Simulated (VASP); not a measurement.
# EuO (rock salt type) (Fm-3m) in VASP: single point with PBE

Aim: the single point of EuO (rock salt type) with PBE.

All numbers are computed with VASP 6.6.1; they aren't measurements. Logs are shortened: lines on timing, memory, paths and dates and some standing lists are left out, and cuts for length are marked.

## 1. The cell of the first run

The structure is cubic, space group Fm-3m (No. 225). The conventional cell has a = 4.944 Å, b = 4.944 Å, c = 4.944 Å, α = 90.00°, β = 90.00°, γ = 90.00°. Eu (site symmetry m-3m) has 6 O at 2.47 Å within 3.3 Å. Within 3.3 Å of O (site symmetry m-3m) lie 6 Eu at 2.47 Å.

## 2. Single point, PBE

INCAR

```
ALGO = Normal
EDIFF = 1E-6
ENCUT = 600
GGA = PE
GGA_COMPAT = False
ISIF = 2
ISMEAR = -1
LASPH = True
LCHARG = False
LMAXMIX = 6
LREAL = False
LWAVE = False
NBANDS = 18
NELM = 200
PREC = Accurate
SIGMA = 0.06122561905347299
```

KPOINTS

```
k-points
0
Gamma
  39 39 39
```

POSCAR

```
EuO
1.0
    0.0000000000      2.4720283622      2.4720283622
    2.4720283622      0.0000000000      2.4720283622
    2.4720283622      2.4720283622      0.0000000000
Eu O
1 1
Direct
    0.0000000000      0.0000000000      0.0000000000
    0.5000000000      0.5000000000      0.5000000000
```

Potentials or basis: VASP PAW PBE potentials, release 64 (Eu, O).

Started as:

```
$ cat potpaw_PBE.64/Eu/POTCAR potpaw_PBE.64/O/POTCAR > POTCAR
$ mpirun -np 1 vasp_std > vasp.out
```

OUTCAR:

```text
EDIFF = 1E-6
   ENCUT = 600
   GGA = PE
   ISIF = 2
   ISMEAR = -1
   LASPH = True
   LREAL = False
   NELM = 200
   PREC = Accurate

 ion  position               nearest neighbor table
   1  0.000  0.000  0.000-   2 2.47   2 2.47   2 2.47   2 2.47   2 2.47   2 2.47
   2  0.500  0.500  0.500-   1 2.47   1 2.47   1 2.47   1 2.47   1 2.47   1 2.47

  LATTYP: Found a face centered cubic cell.
 ALAT       =     4.9440567244

  Lattice vectors:

 A1 = (   0.0000000000,   2.4720283622,   2.4720283622)
 A2 = (   2.4720283622,   0.0000000000,   2.4720283622)
 A3 = (   2.4720283622,   2.4720283622,   0.0000000000)

Analysis of symmetry for initial positions (statically):
=====================================================================
 Subroutine PRICEL returns:
 Original cell was already a primitive cell.

 Routine SETGRP: Setting up the symmetry group for a
 face centered cubic supercell.

 Subroutine GETGRP returns: Found 48 space group operations
 (whereof 48 operations were pure point group operations)
 out of a pool of 48 trial point group operations.

The static configuration has the point symmetry O_h .

Analysis of symmetry for dynamics (positions and initial velocities):
=====================================================================
 Subroutine PRICEL returns:
 Original cell was already a primitive cell.

 Routine SETGRP: Setting up the symmetry group for a
 face centered cubic supercell.

 Subroutine GETGRP returns: Found 48 space group operations
 (whereof 48 operations were pure point group operations)
 out of a pool of 48 trial point group operations.

The dynamic configuration has the point symmetry O_h .

 Subroutine INISYM returns: Found 48 space group operations
 (whereof 48 operations are pure point group operations),
 and found     1 'primitive' translations

----------------------------------------------------------------------------------------

                                     Primitive cell

  volume of cell :      30.2128

  direct lattice vectors                    reciprocal lattice vectors
     0.000000000  2.472028362  2.472028362    -0.202263052  0.202263052  0.202263052
     2.472028362  0.000000000  2.472028362     0.202263052 -0.202263052  0.202263052
     2.472028362  2.472028362  0.000000000     0.202263052  0.202263052 -0.202263052

  length of vectors
     3.495976036  3.495976036  3.495976036     0.350329882  0.350329882  0.350329882

  position of ions in fractional coordinates (direct lattice)
     0.000000000  0.000000000  0.000000000
     0.500000000  0.500000000  0.500000000

  ion indices of the primitive-cell ions
   primitive index   ion index
                 1           1
                 2           2

----------------------------------------------------------------------------------------

 KPOINTS: k-points

Automatic generation of k-mesh.
 Grid dimensions read from file:
 generate k-points for:   39   39   39

 Generating k-lattice:

  Cartesian coordinates                     Fractional coordinates (reciprocal lattice)
    -0.005186232  0.005186232  0.005186232     0.025641026  0.000000000  0.000000000
     0.005186232 -0.005186232  0.005186232     0.000000000  0.025641026  0.000000000
     0.005186232  0.005186232 -0.005186232     0.000000000  0.000000000  0.025641026

  Length of vectors
     0.008982817  0.008982817  0.008982817

  Shift w.r.t. Gamma in fractional coordinates (k-lattice)
     0.000000000  0.000000000  0.000000000

 Subroutine IBZKPT returns following result:
 ===========================================

 Found   1540 irreducible k-points:

 Following reciprocal coordinates:
            Coordinates               Weight
  0.000000  0.000000  0.000000      1.000000
  0.025641  0.000000  0.000000      8.000000
  0.051282  0.000000  0.000000      8.000000
  0.076923  0.000000  0.000000      8.000000
  0.102564  0.000000  0.000000      8.000000
  0.128205  0.000000  0.000000      8.000000
[... 16 lines left out ...]
  0.076923  0.025641  0.000000     24.000000
  0.102564  0.025641  0.000000     24.000000
 [... further k-points ...]
   k-points           NKPTS =   1540   k-points in BZ     NKDIM =   1540   number of bands    NBANDS=     18
   number of dos      NEDOS =    301   number of ions     NIONS =      2
   total plane-waves  NPLWV =  21952
   dimension x,y,z NGX =    28 NGY =   28 NGZ =   28
   dimension x,y,z NGXF=    56 NGYF=   56 NGZF=   56
   ions per type =               1   1
   NGX,Y,Z   is equivalent  to a cutoff of  13.31, 13.31, 13.31 a.u.
   NGXF,Y,Z  is equivalent  to a cutoff of  26.63, 26.63, 26.63 a.u.
 SYSTEM =  unknown system
   PREC   = accura    normal or accurate (medium, high low for compatibility)
   ISTART =      0    job   : 0-new  1-cont  2-samecut
   ICHARG =      2    charge: 1-file 2-atom 10-const
   ISPIN  =      1    spin polarized calculation?
   LNONCOLLINEAR =      F non collinear calculations
   LSORBIT =      F    spin-orbit coupling
   LASPH  =      T    aspherical Exc in radial PAW
   ENCUT  =  600.0 eV  44.10 Ry    6.64 a.u.   6.98  6.98  6.98*2*pi/ulx,y,z
   NELM   =    200;   NELMIN=  2; NELMDL= -5     # of ELM steps
   EDIFF  = 0.1E-05   stopping-criterion for ELM
   LREAL  =      F    real-space projection
   EDIFFG = 0.1E-04   stopping-criterion for IOM
   NSW    =      0    number of steps for IOM
   IBRION =     -1    ionic relax: 0-MD 1-quasi-New 2-CG
   NFREE  =      0    steps in history (QN), initial steepest desc. (CG)
   ISIF   =      2    stress and relaxation
   ISYM   =      2    0-nonsym 1-usesym 2-fastsym
   POTIM  = 0.5000    time-step for ionic-motion
   TEBEG  =    0.0;   TEEND  =   0.0 temperature during run
   PSTRESS=    0.0 pullay stress
   NELECT =      23.0000    total number of electrons
   NUPDOWN=      -1.0000    fix difference up-down
   EMIN   =  10.00;   EMAX   =-10.00  energy-range for DOS
   EFERMI =   0.00;   METHOD = LEGACY
   ISMEAR =    -1;   SIGMA  =   0.06  broadening in eV -4-tet -1-fermi 0-gaus
   EFERMI_NEDOS =   21; number of points for ismear=-14 and -15
   IALGO  =     38    algorithm
   IMIX   =      4    mixing-type and parameters
     AMIX     =   0.40;   BMIX     =  1.00
     AMIX_MAG =   1.60;   BMIX_MAG =  1.00
  volume/ion in A,a.u.               =      15.11       101.94
  Fermi-wavevector in a.u.,A,eV,Ry     =   1.494815  2.824790 30.401819  2.234471
  Thomas-Fermi vector in A             =   2.607039
   LORBIT       =      0    0 simple, 1 ext, 2 COOP (PROOUT), +10 PAW based schemes
   GGA     = PE    functional components
   LHFCALC =     F    Hartree Fock is set to
   AEXX    =    0.0000 exact exchange contribution
   IVDW    =     0    specifies the selected vdW correction
   LEPSILON=     F    determine dielectric tensor
   LRPA    =     F    only Hartree local field effects (RPA)
 non-spin polarized calculation
  energy-cutoff  :      600.00
  volume of cell :       30.21
 maximum number of plane-waves:      1026
   NGX = 13   NGY = 13   NGZ = 13

 number of electron      23.0000006 magnetization

 Free energy of the ion-electron system (eV)
  ---------------------------------------------------
  ext. energy  EPLUGINS =         0.00000000
  ---------------------------------------------------
  free energy    TOTEN  =       -15.47572577 eV

  energy without entropy =      -15.17838646  energy(sigma->0) =      -15.32705611

 E-fermi :   5.3270     XC(G=0): -11.7012

 val. band max:        5.3269351404   @ k =  -0.3846   0.4615   0.1282
 cond. band min:       5.3270255699   @ k =  -0.3590   0.4359   0.0769
 fundamental gap:      0.0000904295
 Fermi energy:         5.3269995829

 k-point     1 :       0.0000    0.0000    0.0000
  band No.  band energies     occupation
      1     -35.5573      2.00000
      2     -13.9157      2.00000
      3     -13.8952      2.00000
      4     -13.8952      2.00000
      5     -13.8952      2.00000
      6       1.0971      2.00000
[... 10 lines left out ...]
     17       7.3937      0.00000
     18       7.3937      0.00000

 k-point     2 :       0.0256    0.0000    0.0000
  band No.  band energies     occupation
      1     -35.5563      2.00000
      2     -14.1061      2.00000
      3     -13.8960      2.00000
      4     -13.8960      2.00000
      5     -13.7075      2.00000
      6       1.0759      2.00000
[... 10 lines left out ...]
     17       7.4105      0.00000
     18       7.4125      0.00000

 k-point     3 :       0.0513    0.0000    0.0000
  band No.  band energies     occupation
      1     -35.5533      2.00000
      2     -14.3076      2.00000
      3     -13.8982      2.00000
      4     -13.8982      2.00000
      5     -13.5140      2.00000
      6       1.0141      2.00000
[... 10 lines left out ...]
     17       7.4109      0.00000
     18       7.4683      0.00000

 k-point     4 :       0.0769    0.0000    0.0000
  band No.  band energies     occupation
      1     -35.5484      2.00000
      2     -14.5090      2.00000
      3     -13.9018      2.00000
      4     -13.9018      2.00000
      5     -13.3257      2.00000
      6       0.9166      2.00000
[... 10 lines left out ...]
     17       7.4269      0.00000
     18       7.5588      0.00000

 k-point     5 :       0.1026    0.0000    0.0000
  band No.  band energies     occupation
      1     -35.5416      2.00000
      2     -14.7087      2.00000
      3     -13.9067      2.00000
      4     -13.9067      2.00000
      5     -13.1438      2.00000
      6       0.7899      2.00000
[... 10 lines left out ...]
     17       7.4503      0.00000
     18       7.6811      0.00000

 k-point     6 :       0.1282    0.0000    0.0000
  band No.  band energies     occupation
      1     -35.5332      2.00000
      2     -14.9053      2.00000
      3     -13.9128      2.00000
      4     -13.9128      2.00000
      5     -12.9695      2.00000
      6       0.6413      2.00000
[... 307 lines left out ...]
 k-point    21 :       0.0256    0.0256    0.0000
  band No.  band energies     occupation
      1     -35.5560      2.00000
      2     -14.1344      2.00000
      3     -13.8986      2.00000
      4     -13.8986      2.00000
      5     -13.6754      2.00000
      6       1.0491      2.00000
[... 10 lines left out ...]
     17       7.3665      0.00000
     18       7.4352      0.00000

 k-point    22 :       0.0513    0.0256    0.0000
  band No.  band energies     occupation
      1     -35.5536      2.00000
      2     -14.2858      2.00000
      3     -13.9026      2.00000
      4     -13.9001      2.00000
      5     -13.5282      2.00000
      6       0.9877      2.00000
[... 10 lines left out ...]
     17       7.3493      0.00000
     18       7.4922      0.00000

 k-point    23 :       0.0769    0.0256    0.0000
  band No.  band energies     occupation
      1     -35.5493      2.00000
      2     -14.4693      2.00000
      3     -13.9080      2.00000
      4     -13.9013      2.00000
      5     -13.3563      2.00000
      6       0.8981      2.00000
[... 10 lines left out ...]
     17       7.3525      0.00000
     18       7.5705      0.00000

 k-point    24 :       0.1026    0.0256    0.0000
  band No.  band energies     occupation
      1     -35.5432      2.00000
      2     -14.6605      2.00000
      3     -13.9146      2.00000
      4     -13.9037      2.00000
      5     -13.1818      2.00000
      6       0.7828      2.00000
[... 10 lines left out ...]
     17       7.3713      0.00000
     18       7.6767      0.00000

 [... further k-points ...]
[... 5 lines left out ...]
  --------------------------------------------------------------------------------------
  -------------------------------------------------------------------------------------
  Total       -1.2340758     -1.2340758     -1.2340758     -0.0000000      0.0000000     -0.0000000
  in kB      -65.4428300    -65.4428300    -65.4428300     -0.0000000      0.0000000     -0.0000000
  external PRESSURE =     -65.4428300 kB  Pullay stress =       0.0000000 kB

 VOLUME and BASIS-vectors are now :
 -----------------------------------------------------------------------------
  energy-cutoff  :      600.00
  volume of cell :       30.21
      direct lattice vectors                 reciprocal lattice vectors
     0.000000000  2.472028362  2.472028362    -0.202263052  0.202263052  0.202263052
     2.472028362  0.000000000  2.472028362     0.202263052 -0.202263052  0.202263052
     2.472028362  2.472028362  0.000000000     0.202263052  0.202263052 -0.202263052

 POSITION                                       TOTAL-FORCE (eV/Angst)
 -----------------------------------------------------------------------------------
      0.00000      0.00000      0.00000        -0.000000      0.000000     -0.000000
      2.47203      2.47203      2.47203         0.000000      0.000000      0.000000
 -----------------------------------------------------------------------------------
    total drift:                                0.000000      0.000000      0.000000

  FREE ENERGIE OF THE ION-ELECTRON SYSTEM (eV)
  ---------------------------------------------------
  free  energy   TOTEN  =       -15.4757257669 eV

  energy  without entropy=      -15.1783864567  energy(sigma->0) =      -15.32705611
```

It took 22 min on 1 thread of Intel Xeon 6975P-C (Granite Rapids), shared host; peak memory 1.2 GiB.

Results:

| Property | Result |
| --- | --- |
| Free energy | -15.4757 eV |
| Pressure | -6.5 GPa |
| Band gap on the k mesh | zero (an odd number of electrons rules out a gap without spin polarisation) |

Levels at points of the mesh, in eV from the Fermi level:
| k point | band 7 | band 8 | band 9 | band 10 | band 11 | band 12 | band 13 | band 14 | band 15 | band 16 |
| --- | --- | --- | --- | --- | --- | --- | --- | --- | --- | --- |
| (0.00, 0.00, 0.00) | -4.23 | -4.23 | -0.26 | 0.12 | 0.12 | 0.12 | 0.47 | 0.47 | 0.47 | 0.71 |

Caveat: the cell stands under tension; spin-orbit coupling is left out, which moves the levels of the heavy elements; an odd number of electrons without spin polarisation forces a metal; a magnetic or distorted state may lie lower; the run has no spin polarisation; semilocal functionals describe open f shells poorly, which spoils levels, moments and volumes. Spin polarisation is off, so any magnetic state and its effect on volume and gap are missing.
